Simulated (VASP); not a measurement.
# HfSc (P-6m2) in VASP: a series of runs

Runs on HfSc. Level: LDA. Tasks: single point.

All numbers are computed with VASP 6.6.1; they aren't measurements. Logs are shortened: lines on timing, memory, paths and dates and some standing lists are left out, and cuts for length are marked.

**1. The cell of the first run**

It takes space group P-6m2 (No. 187, hexagonal). The conventional cell has a = 3.240 Å, b = 3.240 Å, c = 5.104 Å, α = 90.00°, β = 90.00°, γ = 120.00°. Hf (site symmetry -6m2) has 6 Sc at 3.16 Å and 6 Hf at 3.24 Å within 4.2 Å. Sc (site symmetry -6m2) has 6 Hf at 3.16 Å and 6 Sc at 3.24 Å within 4.2 Å.

**2. Single point, LDA, collinear spin**

The input, INCAR:

```
SYSTEM = HfSc
PREC = Accurate
ENCUT = 520
EDIFF = 1E-6
ISMEAR = -1
SIGMA = 0.03
LREAL = .FALSE.
LASPH = .TRUE.
NELM = 150
ALGO = Normal
ISIF = 2
LWAVE = .FALSE.
LCHARG = .TRUE.
ISPIN = 2
MAGMOM = 0.4 0.4
LORBIT = 11
NUPDOWN = 0.8
LMAXMIX = 4
GGA = CA
LELF = .TRUE.
LVHAR = .TRUE.
NBANDS = 22
```

The input, KPOINTS:

```
Automatic mesh
0
G
  10 10 6
  0 0 0
```

The input, POSCAR:

```
HfSc
1.0
    3.2401204000      0.0000000000      0.0000000000
   -1.6200602000      2.8060265777      0.0000000000
    0.0000000000      0.0000000000      5.1041293100
Hf Sc
1 1
Direct
    0.6666666667      0.3333333333      0.5000000000
    0.3333333333      0.6666666667      0.0000000000
```

Potentials or basis: VASP PAW LDA potentials, release 64 (Hf_pv, Sc_sv).

The run is started by

```sh
$ cat potpaw_LDA.64/Hf_pv/POTCAR potpaw_LDA.64/Sc_sv/POTCAR > POTCAR
$ mpirun -np 1 vasp_std > vasp.out
```

OUTCAR:

```text
SYSTEM = HfSc
   PREC = Accurate
   ENCUT = 520
   EDIFF = 1E-6
   ISMEAR = -1
   LREAL = .FALSE.
   LASPH = .TRUE.
   NELM = 150
   ISIF = 2
   ISPIN = 2
   LORBIT = 11
   NUPDOWN = 0.8
   GGA = CA

 ion  position               nearest neighbor table
   1  0.667  0.333  0.500-   2 3.16   2 3.16   2 3.16   2 3.16   2 3.16   2 3.16
   2  0.333  0.667  0.000-   1 3.16   1 3.16   1 3.16   1 3.16   1 3.16   1 3.16

  LATTYP: Found a hexagonal cell.
 ALAT       =     3.2401204000
 C/A-ratio  =     1.5752900139

  Lattice vectors:

 A1 = (   3.2401204000,   0.0000000000,   0.0000000000)
 A2 = (  -1.6200602000,   2.8060265777,   0.0000000000)
 A3 = (   0.0000000000,   0.0000000000,   5.1041293100)

Analysis of symmetry for initial positions (statically):
=====================================================================
 Subroutine PRICEL returns:
 Original cell was already a primitive cell.

 Routine SETGRP: Setting up the symmetry group for a
 hexagonal supercell.

 Subroutine GETGRP returns: Found 12 space group operations
 (whereof 12 operations were pure point group operations)
 out of a pool of 24 trial point group operations.

The static configuration has the point symmetry D_3h.

Analysis of symmetry for dynamics (positions and initial velocities):
=====================================================================
 Subroutine PRICEL returns:
 Original cell was already a primitive cell.

 Routine SETGRP: Setting up the symmetry group for a
 hexagonal supercell.

 Subroutine GETGRP returns: Found 12 space group operations
 (whereof 12 operations were pure point group operations)
 out of a pool of 24 trial point group operations.

The dynamic configuration has the point symmetry D_3h.

Analysis of structural, dynamic, and magnetic symmetry:
=====================================================================
 Subroutine PRICEL returns:
 Original cell was already a primitive cell.

 Routine SETGRP: Setting up the symmetry group for a
 hexagonal supercell.

 Subroutine GETGRP returns: Found 12 space group operations
 (whereof 12 operations were pure point group operations)
 out of a pool of 24 trial point group operations.

The overall configuration has the point symmetry D_3h.

 Subroutine INISYM returns: Found 12 space group operations
 (whereof 12 operations are pure point group operations),
 and found     1 'primitive' translations

----------------------------------------------------------------------------------------

                                     Primitive cell

  volume of cell :      46.4060
[... 111 lines left out ...]
  Fermi-wavevector in a.u.,A,eV,Ry     =   1.256868  2.375136 21.493363  1.579718
  Thomas-Fermi vector in A             =   2.390555
   LORBIT       =     11    0 simple, 1 ext, 2 COOP (PROOUT), +10 PAW based schemes
   GGA     = CA    functional components
   LHFCALC =     F    Hartree Fock is set to
   AEXX    =    0.0000 exact exchange contribution
   IVDW    =     0    specifies the selected vdW correction
   LEPSILON=     F    determine dielectric tensor
   LRPA    =     F    only Hartree local field effects (RPA)
 spin polarized calculation
  energy-cutoff  :      520.00
  volume of cell :       46.41
 maximum number of plane-waves:      1270
   NGX = 13   NGY = 13   NGZ = 19

 number of electron      21.0000002 magnetization       0.8000000

 Free energy of the ion-electron system (eV)
  ---------------------------------------------------
  ext. energy  EPLUGINS =         0.00000000
  ---------------------------------------------------
  free energy    TOTEN  =       -17.25405655 eV

  energy without entropy =      -17.24786044  energy(sigma->0) =      -17.25095850

 E-fermi :   3.9084     XC(G=0): -10.8559

 val. band max:        4.2996917896   @ k =   0.2000   0.0000   0.1667
 cond. band min:       3.9299523017   @ k =   0.4000   0.0000   0.0000
 fundamental gap:     -0.3697394879
 Fermi energy:         4.3251653996

 spin component 1

 k-point     1 :       0.0000    0.0000    0.0000
  band No.  band energies     occupation
      1     -44.5898      1.00000
      2     -26.4572      1.00000
      3     -26.0686      1.00000
      4     -26.0686      1.00000
      5     -23.5434      1.00000
      6     -23.4027      1.00000
[... 589 lines left out ...]
     21      13.0642      0.00000
     22      13.5534      0.00000

 [... further k-points ...]

 spin component 2

 k-point     1 :       0.0000    0.0000    0.0000
  band No.  band energies     occupation
      1     -44.4156      1.00000
      2     -26.3510      1.00000
      3     -25.9657      1.00000
      4     -25.9657      1.00000
      5     -23.3933      1.00000
      6     -23.2110      1.00000
[... 589 lines left out ...]
     21      13.2933      0.00000
     22      13.7878      0.00000

 [... further k-points ...]

------------------------ aborting loop because EDIFF is reached ----------------------------------------

  FORCE on cell =-STRESS in cart. coord.  units (eV):
  Direction    XX          YY          ZZ          XY          YZ          ZX
  --------------------------------------------------------------------------------------
  -------------------------------------------------------------------------------------
  Total       -1.9172265     -1.9172265     -1.5763843      0.0000000      0.0000000     -0.0000000
  in kB      -66.1925945    -66.1925945    -54.4249547      0.0000000      0.0000000     -0.0000000
  external PRESSURE =     -62.2700479 kB  Pullay stress =       0.0000000 kB

 VOLUME and BASIS-vectors are now :
 -----------------------------------------------------------------------------
  energy-cutoff  :      520.00
  volume of cell :       46.41
      direct lattice vectors                 reciprocal lattice vectors
     3.240120400  0.000000000  0.000000000     0.308630506  0.178187906  0.000000000
    -1.620060200  2.806026578  0.000000000     0.000000000  0.356375812  0.000000000
     0.000000000  0.000000000  5.104129310     0.000000000  0.000000000  0.195919801

 POSITION                                       TOTAL-FORCE (eV/Angst)
 -----------------------------------------------------------------------------------
      1.62006      0.93534      2.55206         0.000000      0.000000      0.000000
     -0.00000      1.87068      0.00000        -0.000000      0.000000      0.000000
 -----------------------------------------------------------------------------------
    total drift:                                0.000000     -0.000000     -0.000000

  FREE ENERGIE OF THE ION-ELECTRON SYSTEM (eV)
  ---------------------------------------------------
  free  energy   TOTEN  =       -17.2540565483 eV

  energy  without entropy=      -17.2478604428  energy(sigma->0) =      -17.25095850

 total charge

# of ion       s       p       d       tot
------------------------------------------
    1        0.400   6.328   1.527   8.255
    2        2.281   6.125   1.076   9.482
--------------------------------------------------
tot          2.682  12.452   2.603  17.736

 magnetization (x)

# of ion       s       p       d       tot
------------------------------------------
    1        0.001   0.069   0.183   0.252
    2        0.006   0.034   0.213   0.252
--------------------------------------------------
tot          0.006   0.103   0.396   0.505
```

OSZICAR:

```text
N       E                     dE             d eps       ncg     rms          rms(c)
DAV:   1     0.176786672200E+03    0.17679E+03   -0.10433E+04  5024   0.959E+02
DAV:   2    -0.112729136406E+02   -0.18806E+03   -0.18327E+03  4958   0.334E+02
DAV:   3    -0.182565369756E+02   -0.69836E+01   -0.68095E+01  7360   0.683E+01
DAV:   4    -0.183986680322E+02   -0.14213E+00   -0.14185E+00  6668   0.849E+00
DAV:   5    -0.184019688088E+02   -0.33008E-02   -0.33006E-02  6646   0.113E+00    0.458E+01
DAV:   6    -0.175692286215E+02    0.83274E+00   -0.38628E+00  7032   0.139E+01    0.212E+01
DAV:   7    -0.176748876187E+02   -0.10566E+00   -0.63628E+00  7606   0.886E+00    0.166E+01
DAV:   8    -0.172609029957E+02    0.41398E+00   -0.28836E+00  7578   0.789E+00    0.248E+00
DAV:   9    -0.172562763544E+02    0.46266E-02   -0.76597E-02  7514   0.183E+00    0.115E+00
DAV:  10    -0.172539483634E+02    0.23280E-02   -0.11735E-02  6962   0.629E-01    0.362E-01
DAV:  11    -0.172540528305E+02   -0.10447E-03   -0.76191E-04  6550   0.176E-01    0.103E-01
DAV:  12    -0.172540581787E+02   -0.53482E-05   -0.44562E-05  7450   0.578E-02    0.427E-02
DAV:  13    -0.172540567130E+02    0.14657E-05   -0.20850E-05  6718   0.142E-02    0.288E-02
DAV:  14    -0.172540565483E+02    0.16478E-06   -0.24063E-06  5946   0.972E-03
   1 F= -.17254057E+02 E0= -.17250958E+02  d E =-.619611E-02  mag=     0.8000
```

stdout:

```text
POSCAR found type information on POSCAR HfSc
 POSCAR found :  2 types and       2 ions
 scaLAPACK will be used
 LDA part: xc-table for (Slater(with rela. corr.)+CA(PZ))
 , standard interpolation
 POSCAR, INCAR and KPOINTS ok, starting setup
 FFT: planning ... GRIDC
 FFT: planning ... GRID_SOFT
 FFT: planning ... GRID
 WAVECAR not read
 entering main loop
```

It took 72 s on 1 thread of AMD EPYC 7R13 (Zen 3), shared host; peak memory 0.19 GiB.

Results:

```
Free energy                                           : -17.2541 eV
Pressure                                              : -6.2 GPa
Net moment                                            : 0.80 μB per cell
Site moments                                          : Hf +0.25; Sc +0.25 μB
Valence electrons inside the program's atomic spheres : Hf 8.26; Sc 9.48
```

Caveat: the cell stands under tension; spin-orbit coupling is left out, which moves the levels of the heavy elements; the total moment is fixed, so each spin has its own Fermi level and the state may be an excited one.

**3. Single point, LDA, collinear spin**

The input, INCAR:

```
SYSTEM = HfSc
PREC     = Accurate       ! precision mode
ENCUT    = 520            ! plane-wave cutoff, eV
EDIFF    = 1E-7           ! SCF threshold, eV
ISMEAR   = -1             ! smearing method
SIGMA    = 0.03           ! smearing width, eV
LREAL    = .FALSE.        ! projectors in reciprocal space
LASPH    = .TRUE.         ! aspherical terms in the spheres
NELM     = 150            ! most SCF steps
ALGO     = Normal         ! electronic algorithm
ISIF     = 2              ! what is computed and relaxed
LWAVE    = .FALSE.        ! write WAVECAR
LCHARG   = .TRUE.         ! write CHGCAR
ISPIN    = 2              ! spin polarisation
MAGMOM   = 0.4 0.4        ! initial moments
LORBIT   = 11             ! projections on sites
NUPDOWN  = 0.8            ! fixed moment
LMAXMIX  = 4              ! l up to which the mixer works
LELF     = .TRUE.         ! ELF
LVHAR    = .TRUE.       
NBANDS   = 22             ! bands
```

The input, KPOINTS:

```
regular mesh
0
G
  10 10 6
  0 0 0
```

POSCAR is that of step 2.

Potentials or basis: VASP PAW LDA potentials, release 64 (Hf_pv, Sc_sv).

The run is started by

```sh
$ cat potpaw_LDA.64/Hf_pv/POTCAR potpaw_LDA.64/Sc_sv/POTCAR > POTCAR
$ mpirun -np 1 vasp_std > vasp.out
```

OUTCAR:

```text
SYSTEM = HfSc
   PREC = Accurate
   ENCUT = 520
   EDIFF = 1E-7
   ISMEAR = -1
   LREAL = .FALSE.
   LASPH = .TRUE.
   NELM = 150
   ISIF = 2
   ISPIN = 2
   LORBIT = 11
   NUPDOWN = 0.8

 ion  position               nearest neighbor table
   1  0.667  0.333  0.500-   2 3.16   2 3.16   2 3.16   2 3.16   2 3.16   2 3.16
   2  0.333  0.667  0.000-   1 3.16   1 3.16   1 3.16   1 3.16   1 3.16   1 3.16

  LATTYP: Found a hexagonal cell.
 ALAT       =     3.2401204000
 C/A-ratio  =     1.5752900139

  Lattice vectors:

 A1 = (   3.2401204000,   0.0000000000,   0.0000000000)
 A2 = (  -1.6200602000,   2.8060265777,   0.0000000000)
[... 1413 lines left out ...]

 VOLUME and BASIS-vectors are now :
 -----------------------------------------------------------------------------
  energy-cutoff  :      520.00
  volume of cell :       46.41
      direct lattice vectors                 reciprocal lattice vectors
     3.240120400  0.000000000  0.000000000     0.308630506  0.178187906  0.000000000
    -1.620060200  2.806026578  0.000000000     0.000000000  0.356375812  0.000000000
     0.000000000  0.000000000  5.104129310     0.000000000  0.000000000  0.195919801

 POSITION                                       TOTAL-FORCE (eV/Angst)
 -----------------------------------------------------------------------------------
      1.62006      0.93534      2.55206        -0.000000      0.000000      0.000000
     -0.00000      1.87068      0.00000         0.000000      0.000000      0.000000
 -----------------------------------------------------------------------------------
    total drift:                                0.000000     -0.000000     -0.000000

  FREE ENERGIE OF THE ION-ELECTRON SYSTEM (eV)
  ---------------------------------------------------
  free  energy   TOTEN  =       -17.2540565865 eV

  energy  without entropy=      -17.2478593812  energy(sigma->0) =      -17.25095798

 total charge

# of ion       s       p       d       tot
------------------------------------------
    1        0.400   6.328   1.527   8.255
    2        2.281   6.125   1.076   9.482
--------------------------------------------------
tot          2.682  12.452   2.603  17.736

 magnetization (x)

# of ion       s       p       d       tot
------------------------------------------
    1        0.001   0.069   0.183   0.253
    2        0.006   0.034   0.213   0.252
--------------------------------------------------
tot          0.006   0.103   0.396   0.505
```

Run time: 81 s. Hardware: 1 thread of AMD EPYC 7R13 (Zen 3), shared host; peak memory 0.19 GiB.

What came out:

- Free energy: -17.2541 eV
- Pressure: -6.2 GPa
- Net moment: 0.80 μB per cell
- Site moments: Hf +0.25; Sc +0.25 μB
- Valence electrons inside the program's atomic spheres: Hf 8.26; Sc 9.48

Caveat: the cell stands under tension; spin-orbit coupling is left out, which moves the levels of the heavy elements; the total moment is fixed, so each spin has its own Fermi level and the state may be an excited one.

(Continued in part 2 of 2.)
